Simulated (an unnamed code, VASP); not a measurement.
**Ag2O: VASP beside the unnamed code**

```
Ag O
1.0
     4.73061    0.00000    0.00000
     0.00000    4.73061    0.00000
     0.00000    0.00000    4.73061
Ag O
4 2
Direct
  0.75000 0.75000 0.75000
  0.75000 0.25000 0.25000
  0.25000 0.25000 0.75000
  0.25000 0.75000 0.25000
  0.00000 0.00000 0.00000
  0.50000 0.50000 0.50000
```

Alike in both runs: task electric field gradients; functional PBE; k mesh 6 × 6 × 6; occupations fermi-dirac, width 0.05 eV; no spin polarisation.

```csv
,VASP,unnamed code
version,VASP 6.6.1,unnamed code
potentials or method,"VASP PAW PBE potentials, release 64 (Ag, O)","plane-wave PAW, scalar-relativistic"
plane-wave cutoff (eV),520,420
valence electrons in the cell,56,88
```

|  | VASP | unnamed code | unnamed code less VASP |
| --- | --- | --- | --- |
| pressure (GPa) | 4.0 | 4.1 | +0.11 |
| size of Vzz on the site where it differs most (V/Å²) | 177.9 | 155.2 | -22.69 |

VASP's potentials hold 56 valence electrons a cell and the unnamed code's 88, so a difference there can come from the potentials and not from the codes.

Time and hardware:

- unnamed code: 9.9 s of wall time on 1 thread of an Arm Neoverse V1, started by `dft run input.yaml --threads 1 --pin off --max-ram 3072MiB --backend cpu --events-out ev --progress --plain --runs-dir out`.

Each time is that of a single run on a host shared with other jobs, which can slow it. A time includes anything else that the run computed. The unnamed code was a development build.
